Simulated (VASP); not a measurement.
# Sn3Te (Pm-3m) in VASP: notebook, part 2 of 2

VASP 6.6.1. The steps go on from the part before.

## Step 4: Single point, PBE

The input, INCAR:

```
SYSTEM = Sn3Te
PREC = Accurate ; ENCUT = 500
EDIFF = 1E-6 ; ISMEAR = 0
SIGMA = 0.1 ; LREAL = .False.
LASPH = .True. ; NELM = 120
ALGO = Normal ; ISIF = 2
LWAVE = .False. ; LCHARG = .False.
GGA = PE ; NBANDS = 32
GGA_COMPAT = .False.
```

The input, KPOINTS:

```
regular mesh
0
Gamma
  4 4 4
  0 0 0
```

The input, POSCAR:

```
Sn3Te
1.0
    4.8633666822      0.0000000000      0.0000000000
    0.0000000000      4.8633666822      0.0000000000
    0.0000000000      0.0000000000      4.8633666822
Sn Te
3 1
Direct
    0.5000000000      0.5000000000      0.0000000000
    0.5000000000      0.0000000000      0.5000000000
    0.0000000000      0.5000000000      0.5000000000
    0.0000000000      0.0000000000      0.0000000000
```

Potentials or basis: VASP PAW PBE potentials, release 64 (Sn_d, Te).

On the command line:

```console
> cat potpaw_PBE.64/Sn_d/POTCAR potpaw_PBE.64/Te/POTCAR > POTCAR
> mpirun -np 1 vasp_std > vasp.out
```

OUTCAR:

```text
SYSTEM = Sn3Te
   PREC = Accurate
   ENCUT = 500
   EDIFF = 1E-6
   ISMEAR = 0
   LREAL = .False.
   LASPH = .True.
   NELM = 120
   ISIF = 2
   GGA = PE

 ion  position               nearest neighbor table
   1  0.500  0.500  0.000-   2 3.44   3 3.44   4 3.44   2 3.44   3 3.44   2 3.44   4 3.44   2 3.44
                             3 3.44   4 3.44   3 3.44   4 3.44
   2  0.500  0.000  0.500-   1 3.44   3 3.44   4 3.44   1 3.44   4 3.44   1 3.44   3 3.44   1 3.44
                             3 3.44   4 3.44   4 3.44   3 3.44
   3  0.000  0.500  0.500-   1 3.44   2 3.44   4 3.44   1 3.44   4 3.44   2 3.44   4 3.44   4 3.44
                             1 3.44   2 3.44   1 3.44   2 3.44
   4  0.000  0.000  0.000-   1 3.44   2 3.44   3 3.44   2 3.44   3 3.44   1 3.44   3 3.44   3 3.44
                             1 3.44   2 3.44   2 3.44   1 3.44

  LATTYP: Found a simple cubic cell.
 ALAT       =     4.8633666822

  Lattice vectors:

 A1 = (   4.8633666822,   0.0000000000,   0.0000000000)
 A2 = (   0.0000000000,   4.8633666822,   0.0000000000)
 A3 = (   0.0000000000,   0.0000000000,   4.8633666822)

Analysis of symmetry for initial positions (statically):
=====================================================================
 Subroutine PRICEL returns:
 Original cell was already a primitive cell.

 Routine SETGRP: Setting up the symmetry group for a
 simple cubic supercell.

 Subroutine GETGRP returns: Found 48 space group operations
 (whereof 48 operations were pure point group operations)
 out of a pool of 48 trial point group operations.

The static configuration has the point symmetry O_h .

Analysis of symmetry for dynamics (positions and initial velocities):
=====================================================================
 Subroutine PRICEL returns:
 Original cell was already a primitive cell.

 Routine SETGRP: Setting up the symmetry group for a
 simple cubic supercell.

 Subroutine GETGRP returns: Found 48 space group operations
 (whereof 48 operations were pure point group operations)
 out of a pool of 48 trial point group operations.

The dynamic configuration has the point symmetry O_h .

[... 109 lines left out ...]
  Fermi-wavevector in a.u.,A,eV,Ry     =   1.223352  2.311801 20.362356  1.496591
  Thomas-Fermi vector in A             =   2.358466
   LORBIT       =      0    0 simple, 1 ext, 2 COOP (PROOUT), +10 PAW based schemes
   GGA     = PE    functional components
   LHFCALC =     F    Hartree Fock is set to
   AEXX    =    0.0000 exact exchange contribution
   IVDW    =     0    specifies the selected vdW correction
   LEPSILON=     F    determine dielectric tensor
   LRPA    =     F    only Hartree local field effects (RPA)
 non-spin polarized calculation
 Gauss-broadening in eV      SIGMA  =   0.10
  energy-cutoff  :      500.00
  volume of cell :      115.03
 maximum number of plane-waves:      2968
 NGX is ok and might be reduce to    36

 number of electron      48.0000024 magnetization

 Free energy of the ion-electron system (eV)
  ---------------------------------------------------
  ext. energy  EPLUGINS =         0.00000000
  ---------------------------------------------------
  free energy    TOTEN  =       -14.34508401 eV

  energy without entropy =      -14.33810537  energy(sigma->0) =      -14.34159469

 E-fermi :   7.7012     XC(G=0): -10.0743

 val. band max:        7.5464766009   @ k =   0.5000   0.5000   0.0000
 cond. band min:       7.7177370485   @ k =   0.5000   0.5000   0.0000
 fundamental gap:      0.1712604475
 Fermi energy:         7.7011557713

 k-point     1 :       0.0000    0.0000    0.0000
  band No.  band energies     occupation
      1     -14.0579      2.00000
      2     -14.0579      2.00000
      3     -14.0579      2.00000
      4     -14.0339      2.00000
      5     -14.0339      2.00000
      6     -14.0198      2.00000
[... 339 lines left out ...]
     31      13.0584      0.00000
     32      15.4307      0.00000

------------------------ aborting loop because EDIFF is reached ----------------------------------------

  FORCE on cell =-STRESS in cart. coord.  units (eV):
  Direction    XX          YY          ZZ          XY          YZ          ZX
  --------------------------------------------------------------------------------------
  -------------------------------------------------------------------------------------
  Total       -0.0274239     -0.0274239     -0.0274239     -0.0000000     -0.0000000     -0.0000000
  in kB       -0.3819690     -0.3819690     -0.3819690     -0.0000000     -0.0000000     -0.0000000
  external PRESSURE =      -0.3819690 kB  Pullay stress =       0.0000000 kB

 VOLUME and BASIS-vectors are now :
 -----------------------------------------------------------------------------
  energy-cutoff  :      500.00
  volume of cell :      115.03
      direct lattice vectors                 reciprocal lattice vectors
     4.863366682  0.000000000  0.000000000     0.205618878  0.000000000  0.000000000
     0.000000000  4.863366682  0.000000000     0.000000000  0.205618878  0.000000000
     0.000000000  0.000000000  4.863366682     0.000000000  0.000000000  0.205618878

 POSITION                                       TOTAL-FORCE (eV/Angst)
 -----------------------------------------------------------------------------------
      2.43168      2.43168      0.00000         0.000000      0.000000      0.000000
      2.43168      0.00000      2.43168         0.000000      0.000000      0.000000
      0.00000      2.43168      2.43168         0.000000      0.000000      0.000000
      0.00000      0.00000      0.00000         0.000000      0.000000      0.000000
 -----------------------------------------------------------------------------------
    total drift:                                0.000000      0.000000      0.000000

  FREE ENERGIE OF THE ION-ELECTRON SYSTEM (eV)
  ---------------------------------------------------
  free  energy   TOTEN  =       -14.3450840079 eV

  energy  without entropy=      -14.3381053721  energy(sigma->0) =      -14.34159469
```

stdout:

```text
POSCAR found type information on POSCAR SnTe
 POSCAR found :  2 types and       4 ions
 scaLAPACK will be used
 LDA part: xc-table for (Slater+PW92), standard interpolation
 POSCAR, INCAR and KPOINTS ok, starting setup
 FFT: planning ... GRIDC
 FFT: planning ... GRID_SOFT
 FFT: planning ... GRID
 WAVECAR not read
 entering main loop
```

Run time: 24 s. Hardware: 1 thread of Intel Xeon (Emerald Rapids), shared host; peak memory 0.21 GiB.

What came out:

- Free energy: -14.3451 eV
- Pressure: 0.0 GPa
- Band gap on the k mesh: zero (bands 24 and 25 overlap by 3.21 eV)

Levels at points of the mesh, in eV from the Fermi level:
| k point | band 22 | band 23 | band 24 | band 25 | band 26 | band 27 |
| --- | --- | --- | --- | --- | --- | --- |
| (0.00, 0.00, 0.00) | -4.24 | 0.36 | 0.36 | 0.36 | 1.87 | 1.87 |
| (0.50, 0.00, 0.00) | -1.80 | -1.80 | -1.54 | -0.39 | 1.80 | 2.05 |
| (0.50, 0.50, 0.00) | -1.96 | -1.95 | -0.80 | -0.15 | -0.15 | 0.02 |
| (0.50, 0.50, 0.50) | -5.21 | -4.42 | 2.82 | 2.82 | 2.82 | 5.31 |

Caveat: spin-orbit coupling is left out, which moves the levels of the heavy elements.

## Step 5: Single point, r2SCAN+D3(BJ)

The input, POSCAR:

```
Sn3Te
1.0
    4.8656220000      0.0000000000      0.0000000000
    0.0000000000      4.8656220000      0.0000000000
    0.0000000000      0.0000000000      4.8656220000
Sn Te
3 1
Direct
    0.5000000000      0.5000000000      0.0000000000
    0.5000000000      0.0000000000      0.5000000000
    0.0000000000      0.5000000000      0.5000000000
    0.0000000000      0.0000000000      0.0000000000
```

The input, INCAR.step1:

```
PREC     = Accurate       # precision mode
ENCUT    = 550            # plane-wave cutoff, eV
ISMEAR   = 0              # smearing method
SIGMA    = 0.1            # smearing width, eV
LREAL    = F              # projectors in reciprocal space
LASPH    = T              # aspherical terms in the spheres
NELM     = 120            # most SCF steps
NBANDS   = 32             # bands
GGA      = PE             # functional
ALGO     = Normal         # electronic algorithm
EDIFF    = 1E-5           # SCF threshold, eV
LWAVE    = T              # write WAVECAR
LCHARG   = F              # write CHGCAR
GGA_COMPAT= F
```

The input, INCAR.step2:

```
PREC     = Accurate       # precision mode
ENCUT    = 550            # plane-wave cutoff, eV
EDIFF    = 1E-6           # SCF threshold, eV
ISMEAR   = 0              # smearing method
SIGMA    = 0.1            # smearing width, eV
LREAL    = F              # projectors in reciprocal space
LASPH    = T              # aspherical terms in the spheres
NELM     = 120            # most SCF steps
ALGO     = Normal         # electronic algorithm
ISIF     = 2              # what is computed and relaxed
LWAVE    = F              # write WAVECAR
LCHARG   = F              # write CHGCAR
METAGGA  = R2SCAN         # meta-GGA
LMIXTAU  = T            
IVDW     = 12             # dispersion correction
VDW_S6   = 1.0          
VDW_S8   = 0.78981345   
VDW_A1   = 0.49484001   
VDW_A2   = 5.73083694   
NBANDS   = 32             # bands
ISTART   = 1            
GGA_COMPAT= F
```

The input, KPOINTS:

```
regular mesh
0
Gamma
  4 4 4
```

On the command line:

```console
> cat potpaw_PBE.64/Sn_d/POTCAR potpaw_PBE.64/Te/POTCAR > POTCAR
> cp INCAR.step1 INCAR
> mpirun -np 1 vasp_std > vasp.out
> cp INCAR.step2 INCAR
> mpirun -np 1 vasp_std > vasp.out
```

Run time: 3.9 min. Hardware: 1 thread of Intel Xeon (Emerald Rapids), shared host; peak memory 0.27 GiB.

It converged, with:

- Free energy: -99.3989 eV
- Pressure: -2.0 GPa
- Band gap on the k mesh: zero (bands 24 and 25 overlap by 3.23 eV)
- Dispersion energy per atom: -0.187 eV

Levels at points of the mesh, in eV from the Fermi level:
```
           k point  band 21  band 22  band 23  band 24  band 25  band 26  band 27  band 28
(0.00, 0.00, 0.00)    -4.52    -4.52     0.32     0.32     0.32     1.98     1.98     1.98
(0.50, 0.00, 0.00)    -3.34    -1.94    -1.94    -1.62    -0.29     1.97     2.29     2.44
(0.50, 0.50, 0.00)    -2.01    -2.01    -1.93    -0.76    -0.16    -0.16    -0.04     3.60
(0.50, 0.50, 0.50)    -5.48    -5.48    -4.69     2.95     2.95     2.95     5.61     5.61
```

Caveat: the PAW data sets were made with another functional, which shifts forces and pressure a little; spin-orbit coupling is left out, which moves the levels of the heavy elements.

## Step 6: Summary

| task | level | cell | k mesh | cutoff (eV) | gap on the mesh (eV) | pressure (GPa) |
| --- | --- | --- | --- | --- | --- | --- |
| relaxation of volume and atoms at fixed shape | PBE | relaxed from a = 4.866 Å, 4 atoms | 4 × 4 × 4 | 500 | none | -0.1 |
| single point | PBE | a = 4.866 Å, 4 atoms | 2 × 2 × 2 | 500 | none | -1.1 |
| single point | PBE | a = 4.863 Å, 4 atoms | 4 × 4 × 4 | 500 | none | 0.0 |
| single point | r2SCAN+D3(BJ) | a = 4.866 Å, 4 atoms | 4 × 4 × 4 | 550 | none | -2.0 |

Alike in all rows: potentials or basis VASP PAW PBE potentials, release 64 (Sn_d, Te); no spin polarisation; smearing gaussian 0.1 eV.

Caveats: some runs use coarse meshes; spin-orbit coupling is left out, which moves the levels of the heavy elements; the relaxation stopped at its first step, so nothing moved (at least some runs); the PAW data sets were made with another functional, which shifts forces and pressure a little (at least some runs).

Total energies depend on the potentials used, so only differences within one code and one set of settings carry meaning.

The gap in the log of VASP goes by the Fermi energy; the results here count the filled bands.